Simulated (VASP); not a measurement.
# Hf4Si (I4/mmm) in VASP: notebook

Runs on Hf4Si. Level: PBE. Tasks: relaxation of cell and atoms, single point.

All numbers are computed with VASP 6.6.1; they aren't measurements. Logs are shortened: lines on timing, memory, paths and dates and some standing lists are left out, and cuts for length are marked.

### Step 1. The cell of the first run

It takes space group I4/mmm (No. 139, tetragonal). Conventional cell: a = 3.486 Å, b = 3.486 Å, c = 16.735 Å, α = 90.00°, β = 90.00°, γ = 90.00°. Hf (site symmetry 4mm) has 13 Hf at 3.05 to 3.75 Å and 1 Si at 3.21 Å within 4.0 Å. Within 3.8 Å of Hf (site symmetry 4mm) lie 10 Hf at 2.82 to 3.75 Å and 4 Si at 2.84 Å. Within 3.7 Å of Si (site symmetry 4/mmm) lie 10 Hf at 2.84 to 3.21 Å and 4 Si at 3.49 Å.

### Step 2. Relaxation of cell and atoms, PBE

The input, INCAR:

```
SYSTEM = Hf4Si
ALGO = Normal
EDIFF = 1E-7
EDIFFG = -0.01
ENCUT = 500
GGA = PE
GGA_COMPAT = .False.
IBRION = 2
ISIF = 3
ISMEAR = 0
KPAR = 8
LASPH = .True.
LCHARG = .False.
LREAL = .False.
LWAVE = .False.
NELM = 120
NELMIN = 4
NSW = 100
PREC = Accurate
SIGMA = 0.1
```

The input, KPOINTS:

```
k-points
0
Gamma
  12 12 12
  0 0 0
```

The input, POSCAR:

```
Hf4Si
1.0
   -1.7431953133      1.7431953133      8.3677249736
    1.7431953133     -1.7431953133      8.3677249736
    1.7431953133      1.7431953133     -8.3677249736
Hf Si
4 1
Direct
    0.1915828886      0.1915828886      0.0000000000
    0.5843793062      0.5843793062      0.0000000000
    0.4156206938      0.4156206938      0.0000000000
    0.8084171114      0.8084171114      0.0000000000
    0.0000000000      0.0000000000      0.0000000000
```

Potentials or basis: VASP PAW PBE potentials, release 64 (Hf_pv, Si).

The run is started by

```sh
$ cat potpaw_PBE.64/Hf_pv/POTCAR potpaw_PBE.64/Si/POTCAR > POTCAR
$ mpirun -np 8 vasp_std > vasp.out
```

OUTCAR:

```text
SYSTEM = Hf4Si
   EDIFF = 1E-7
   EDIFFG = -0.01
   ENCUT = 500
   GGA = PE
   IBRION = 2
   ISIF = 3
   ISMEAR = 0
   LASPH = .True.
   LREAL = .False.
   NELM = 120
   NELMIN = 4
   NSW = 100
   PREC = Accurate

 ion  position               nearest neighbor table
   1  0.192  0.192  0.000-   2 3.05   2 3.05   2 3.05   2 3.05   4 3.15   4 3.15   4 3.15   4 3.15
                             5 3.21   3 3.75
   2  0.584  0.584  0.000-   3 2.82   5 2.84   5 2.84   5 2.84   5 2.84   1 3.05   1 3.05   1 3.05
                             1 3.05   4 3.75
   3  0.416  0.416  0.000-   2 2.82   5 2.84   5 2.84   5 2.84   5 2.84   4 3.05   4 3.05   4 3.05
                             4 3.05   1 3.75
   4  0.808  0.808  0.000-   3 3.05   3 3.05   3 3.05   3 3.05   1 3.15   1 3.15   1 3.15   1 3.15
                             5 3.21   2 3.75
   5  0.000  0.000  0.000-   3 2.84   2 2.84   2 2.84   2 2.84   3 2.84   3 2.84   2 2.84   3 2.84
                             1 3.21   4 3.21

  LATTYP: Found a body centered tetragonal cell.
 ALAT       =     3.4863906266
 C/A-ratio  =     4.8002222756

  Lattice vectors:

 A1 = (  -1.7431953133,   1.7431953133,   8.3677249736)
 A2 = (   1.7431953133,  -1.7431953133,   8.3677249736)
 A3 = (   1.7431953133,   1.7431953133,  -8.3677249736)

Analysis of symmetry for initial positions (statically):
=====================================================================
 Subroutine PRICEL returns:
 Original cell was already a primitive cell.

 Routine SETGRP: Setting up the symmetry group for a
 body centered tetragonal supercell.

 Subroutine GETGRP returns: Found 16 space group operations
 (whereof 16 operations were pure point group operations)
 out of a pool of 16 trial point group operations.

The static configuration has the point symmetry D_4h.

Analysis of symmetry for dynamics (positions and initial velocities):
=====================================================================
 Subroutine PRICEL returns:
 Original cell was already a primitive cell.

 Routine SETGRP: Setting up the symmetry group for a
 body centered tetragonal supercell.

 Subroutine GETGRP returns: Found 16 space group operations
 (whereof 16 operations were pure point group operations)
 out of a pool of 16 trial point group operations.

The dynamic configuration has the point symmetry D_4h.

 Subroutine INISYM returns: Found 16 space group operations
 (whereof 16 operations are pure point group operations),
 and found     1 'primitive' translations

----------------------------------------------------------------------------------------

                                     Primitive cell

  volume of cell :     101.7090

  direct lattice vectors                    reciprocal lattice vectors
    -1.743195313  1.743195313  8.367724974     0.000000000  0.286829592  0.059753398
     1.743195313 -1.743195313  8.367724974     0.286829592  0.000000000  0.059753398
     1.743195313  1.743195313 -8.367724974     0.286829592  0.286829592  0.000000000

  length of vectors
     8.723318235  8.723318235  8.723318235     0.292987514  0.292987514  0.405638299

  position of ions in fractional coordinates (direct lattice)
     0.191582889  0.191582889  0.000000000
     0.584379306  0.584379306  0.000000000
     0.415620694  0.415620694  0.000000000
     0.808417111  0.808417111  0.000000000
     0.000000000  0.000000000  0.000000000

  ion indices of the primitive-cell ions
   primitive index   ion index
                 1           1
                 2           2
                 3           3
                 4           4
                 5           5

----------------------------------------------------------------------------------------

 KPOINTS: k-points

Automatic generation of k-mesh.
 Grid dimensions read from file:
 generate k-points for:   12   12   12

 Generating k-lattice:

  Cartesian coordinates                     Fractional coordinates (reciprocal lattice)
     0.000000000  0.023902466  0.004979450     0.083333333  0.000000000 -0.000000000
     0.023902466  0.000000000  0.004979450     0.000000000  0.083333333 -0.000000000
     0.023902466  0.023902466  0.000000000     0.000000000  0.000000000  0.083333333

  Length of vectors
     0.024415626  0.024415626  0.033803192

  Shift w.r.t. Gamma in fractional coordinates (k-lattice)
     0.000000000  0.000000000  0.000000000

 Subroutine IBZKPT returns following result:
 ===========================================

 Found    163 irreducible k-points:

 Following reciprocal coordinates:
            Coordinates               Weight
  0.000000  0.000000  0.000000      1.000000
  0.083333  0.000000 -0.000000      8.000000
  0.166667  0.000000 -0.000000      8.000000
  0.250000  0.000000  0.000000      8.000000
  0.333333  0.000000 -0.000000      8.000000
  0.416667  0.000000  0.000000      8.000000
[... 16 lines left out ...]
  0.500000  0.166667 -0.000000     16.000000
 -0.416667  0.166667 -0.000000     16.000000
 [... further k-points ...]
   k-points           NKPTS =    163   k-points in BZ     NKDIM =    163   number of bands    NBANDS=     26
   number of dos      NEDOS =    301   number of ions     NIONS =      5
   total plane-waves  NPLWV = 262144
   dimension x,y,z NGX =    64 NGY =   64 NGZ =   64
   dimension x,y,z NGXF=   128 NGYF=  128 NGZF=  128
   ions per type =               4   1
   NGX,Y,Z   is equivalent  to a cutoff of  12.20, 12.20, 12.20 a.u.
   NGXF,Y,Z  is equivalent  to a cutoff of  24.39, 24.39, 24.39 a.u.
 SYSTEM =  Hf4Si
   PREC   = accura    normal or accurate (medium, high low for compatibility)
   ISTART =      0    job   : 0-new  1-cont  2-samecut
   ICHARG =      2    charge: 1-file 2-atom 10-const
   ISPIN  =      1    spin polarized calculation?
   LNONCOLLINEAR =      F non collinear calculations
   LSORBIT =      F    spin-orbit coupling
   LASPH  =      T    aspherical Exc in radial PAW
   ENCUT  =  500.0 eV  36.75 Ry    6.06 a.u.  15.90 15.90 15.90*2*pi/ulx,y,z
   NELM   =    120;   NELMIN=  4; NELMDL= -5     # of ELM steps
   EDIFF  = 0.1E-06   stopping-criterion for ELM
   LREAL  =      F    real-space projection
   EDIFFG = -.1E-01   stopping-criterion for IOM
   NSW    =    100    number of steps for IOM
   IBRION =      2    ionic relax: 0-MD 1-quasi-New 2-CG
   NFREE  =      1    steps in history (QN), initial steepest desc. (CG)
   ISIF   =      3    stress and relaxation
   ISYM   =      2    0-nonsym 1-usesym 2-fastsym
   POTIM  = 0.5000    time-step for ionic-motion
   TEBEG  =    0.0;   TEEND  =   0.0 temperature during run
   PSTRESS=    0.0 pullay stress
   NELECT =      44.0000    total number of electrons
   NUPDOWN=      -1.0000    fix difference up-down
   EMIN   =  10.00;   EMAX   =-10.00  energy-range for DOS
   EFERMI =   0.00;   METHOD = LEGACY
   ISMEAR =     0;   SIGMA  =   0.10  broadening in eV -4-tet -1-fermi 0-gaus
   EFERMI_NEDOS =   21; number of points for ismear=-14 and -15
   IALGO  =     38    algorithm
   IMIX   =      4    mixing-type and parameters
     AMIX     =   0.40;   BMIX     =  1.00
     AMIX_MAG =   1.60;   BMIX_MAG =  1.00
  volume/ion in A,a.u.               =      20.34       137.27
  Fermi-wavevector in a.u.,A,eV,Ry     =   1.238148  2.339760 20.857874  1.533010
  Thomas-Fermi vector in A             =   2.372685
   LORBIT       =      0    0 simple, 1 ext, 2 COOP (PROOUT), +10 PAW based schemes
   GGA     = PE    functional components
   LHFCALC =     F    Hartree Fock is set to
   AEXX    =    0.0000 exact exchange contribution
   IVDW    =     0    specifies the selected vdW correction
   LEPSILON=     F    determine dielectric tensor
   LRPA    =     F    only Hartree local field effects (RPA)
 conjugate gradient relaxation of ions
 non-spin polarized calculation
 Gauss-broadening in eV      SIGMA  =   0.10
  energy-cutoff  :      500.00
  volume of cell :      101.71
 maximum number of plane-waves:      2604
   NGX = 31   NGY = 31   NGZ = 31

--------------------------------------- Ionic step        1  -------------------------------------------

 number of electron      44.0000000 magnetization

 Free energy of the ion-electron system (eV)
  ---------------------------------------------------
  ext. energy  EPLUGINS =         0.00000000
  ---------------------------------------------------
  free energy    TOTEN  =       -46.17160350 eV

  energy without entropy =      -46.14214358  energy(sigma->0) =      -46.15687354

------------------------ aborting loop because EDIFF is reached ----------------------------------------

  FORCE on cell =-STRESS in cart. coord.  units (eV):
  Direction    XX          YY          ZZ          XY          YZ          ZX
  --------------------------------------------------------------------------------------
  -------------------------------------------------------------------------------------
  Total       -0.2535327     -0.2535327     -0.0227099      0.0000000      0.0000000      0.0000000
  in kB       -3.9937891     -3.9937891     -0.3577394      0.0000000      0.0000000      0.0000000
  external PRESSURE =      -2.7817726 kB  Pullay stress =       0.0000000 kB
[... 98 lines left out ...]
  FREE ENERGIE OF THE ION-ELECTRON SYSTEM (eV)
  ---------------------------------------------------
  free  energy   TOTEN  =       -46.1720316886 eV

  energy  without entropy=      -46.1428151862  energy(sigma->0) =      -46.15742344

[... ionic steps 4 to 8 ...]

--------------------------------------- Ionic step        9  -------------------------------------------

 number of electron      44.0000001 magnetization

------------------------ aborting loop because EDIFF is reached ----------------------------------------

  FORCE on cell =-STRESS in cart. coord.  units (eV):
  Direction    XX          YY          ZZ          XY          YZ          ZX
  --------------------------------------------------------------------------------------
  -------------------------------------------------------------------------------------
  Total       -0.0332459     -0.0332459     -0.0347565      0.0000000     -0.0000000      0.0000000
  in kB       -0.5237544     -0.5237544     -0.5475520      0.0000000     -0.0000000      0.0000000
  external PRESSURE =      -0.5316869 kB  Pullay stress =       0.0000000 kB
[... 63 lines left out ...]
  energy  without entropy=      -46.1447704862  energy(sigma->0) =      -46.15906920

--------------------------------------- Ionic step       11  -------------------------------------------

 number of electron      44.0000001 magnetization

 Free energy of the ion-electron system (eV)
  ---------------------------------------------------
  ext. energy  EPLUGINS =         0.00000000
  ---------------------------------------------------
  free energy    TOTEN  =       -46.17338392 eV

  energy without entropy =      -46.14480473  energy(sigma->0) =      -46.15909432

 E-fermi :   5.4124     XC(G=0): -11.3657

 val. band max:        5.4093039132   @ k =   0.5000   0.0833  -0.0000
 cond. band min:       5.4159842292   @ k =  -0.4167   0.0833  -0.0000
 fundamental gap:      0.0066803160
 Fermi energy:         5.4124012700

 k-point     1 :       0.0000    0.0000    0.0000
  band No.  band energies     occupation
      1     -25.2353      2.00000
      2     -24.9557      2.00000
      3     -24.9557      2.00000
      4     -24.9484      2.00000
      5     -24.8837      2.00000
      6     -24.8489      2.00000
[... 685 lines left out ...]
     25       6.2919      0.00000
     26       7.0604      0.00000

 [... further k-points ...]
[... 5 lines left out ...]
  --------------------------------------------------------------------------------------
  -------------------------------------------------------------------------------------
  Total        0.0094625      0.0094625      0.0029662      0.0000000     -0.0000000      0.0000000
  in kB        0.1491456      0.1491456      0.0467520      0.0000000     -0.0000000      0.0000000
  external PRESSURE =       0.1150144 kB  Pullay stress =       0.0000000 kB
[... 20 lines left out ...]
  FREE ENERGIE OF THE ION-ELECTRON SYSTEM (eV)
  ---------------------------------------------------
  free  energy   TOTEN  =       -46.1733839212 eV

  energy  without entropy=      -46.1448047265  energy(sigma->0) =      -46.15909432

 reached required accuracy - stopping structural energy minimisation
```

Wall time 16 min (8 MPI ranks of Intel Xeon 6975P-C (Granite Rapids), shared host); peak memory 0.86 GiB.

Results:

```
Free energy                           : -46.1734 eV
Relaxed volume                        : 20.33 Å³/atom
Relaxed cell                          : a = 8.802 Å, b = 8.802 Å, c = 8.802 Å, α = 157.28°, β = 157.28°, γ = 32.35°
Space group after relaxing (to 0.1 Å) : I4/mmm (No. 139)
Energy gained by relaxing             : 0.4 meV/atom
Ionic steps                           : 11
Pressure after relaxing               : 0.0 GPa
Largest force after relaxing          : 0.008 eV/Å
Band gap on the k mesh                : zero (bands 22 and 23 overlap by 1.54 eV)
```

Forces in eV/Å, atoms in the order of the input:
```
Hf   0.000  0.000 -0.003
Hf   0.000  0.000 -0.008
Hf   0.000  0.000  0.008
Hf   0.000  0.000  0.003
Si   0.000  0.000  0.000
```

The path:
```tsv
step	energy change (eV)	largest force (eV/Å)	pressure (GPa)	volume (Å³)
1	0.0000	0.0271	-0.28	101.71
2	-0.0003	0.0188	0.35	101.19
3	-0.0004	0.0221	0.12	101.38
4	-0.0008	0.0172	0.11	101.42
5	-0.0015	0.0232	0.08	101.53
6	-0.0011	0.0449	0.04	101.73
7	-0.0017	0.0270	0.06	101.59
8	-0.0017	0.0148	-0.18	101.82
9	-0.0018	0.0154	-0.05	101.70
10	-0.0018	0.0146	0.06	101.61
11	-0.0018	0.0079	0.01	101.65
```

Final structure:
```xyz
5
Lattice="-1.7339 1.7339 8.4532 1.7339 -1.7339 8.4532 1.7339 1.7339 -8.4532" Properties=species:S:1:pos:R:3 pbc="T T T"
Hf    0.0000    0.0000    3.2303
Hf    0.0000    0.0000    9.8713
Hf    0.0000    0.0000    7.0350
Hf    0.0000    0.0000   13.6761
Si    0.0000    0.0000    0.0000
```

Caveat: spin-orbit coupling is left out, which moves the levels of the heavy elements.

### Step 3. Single point, PBE

This run uses another cell than the first one, of 24.37 Å³/atom.

The input, INCAR:

```
SYSTEM = Hf4Si
PREC     = Accurate       ! precision mode
ENCUT    = 500            ! plane-wave cutoff, eV
EDIFF    = 1E-6           ! SCF threshold, eV
ISMEAR   = 0              ! smearing method
SIGMA    = 0.2            ! smearing width, eV
LREAL    = .FALSE.        ! projectors in reciprocal space
LASPH    = .TRUE.         ! aspherical terms in the spheres
NELM     = 120            ! most SCF steps
ALGO     = Normal         ! electronic algorithm
ISIF     = 2              ! what is computed and relaxed
LWAVE    = .FALSE.        ! write WAVECAR
LCHARG   = .FALSE.        ! write CHGCAR
GGA      = PE             ! functional
NBANDS   = 30             ! bands
GGA_COMPAT= .FALSE.
```

The input, KPOINTS:

```
Automatic mesh
0
G
  4 4 4
  0 0 0
```

The input, POSCAR:

```
Hf4Si
1.0
   -3.3076036566      3.3076036566      2.7839139083
    3.3076036566     -3.3076036566      2.7839139083
    3.3076036566      3.3076036566     -2.7839139083
Hf Si
4 1
Direct
    0.2694784349      0.2694784349      0.5389568699
    0.7305215651      0.7305215651      0.4610431301
    0.7305215651      0.2694784349      0.0000000000
    0.2694784349      0.7305215651      0.0000000000
    0.0000000000      0.0000000000      0.0000000000
```

Potentials or basis: VASP PAW PBE potentials, release 64 (Hf_pv, Si).

The run is started by

```sh
$ cat potpaw_PBE.64/Hf_pv/POTCAR potpaw_PBE.64/Si/POTCAR > POTCAR
$ mpirun -np 1 vasp_std > vasp.out
```

Run time: 54 s. Hardware: 1 thread of Intel Xeon (Emerald Rapids), shared host; peak memory 0.25 GiB.

The run converged. Its results:

* Free energy: -40.7522 eV
* Pressure: -0.4 GPa
* Largest force: 0.016 eV/Å
* Band gap on the k mesh: zero (bands 22 and 23 overlap by 0.85 eV)

Forces on the atoms (eV/Å):
```
Hf   0.011  0.011  0.000
Hf  -0.011 -0.011  0.000
Hf   0.011 -0.011  0.000
Hf  -0.011  0.011  0.000
Si   0.000  0.000  0.000
```

Stress tensor (GPa, compression positive):
```
-0.34  0.00  0.00
 0.00 -0.34  0.00
 0.00  0.00 -0.56
```

Levels at points of the mesh, in eV from the Fermi level:
| k point | band 19 | band 20 | band 21 | band 22 | band 23 | band 24 | band 25 | band 26 |
| --- | --- | --- | --- | --- | --- | --- | --- | --- |
| (0.00, 0.00, 0.00) | -1.69 | -1.53 | -1.33 | 0.48 | 0.71 | 0.71 | 1.76 | 1.87 |
| (0.50, 0.00, 0.00) | -1.18 | -1.00 | 0.02 | 0.12 | 0.57 | 0.92 | 0.94 | 0.98 |
| (0.50, 0.50, 0.00) | -1.19 | -1.02 | -0.85 | -0.77 | -0.29 | -0.18 | 0.04 | 0.84 |
| (0.50, 0.50, 0.50) | -1.71 | -1.18 | -1.18 | -1.04 | -0.38 | 0.19 | 0.65 | 0.65 |

Caveat: the k points lie up to 0.37 Å⁻¹ apart, too coarse for converged energies and pressures of a metal; spin-orbit coupling is left out, which moves the levels of the heavy elements.

[end of part 1 of 2]

The gap in the log of VASP goes by the Fermi energy; the results here count the filled bands.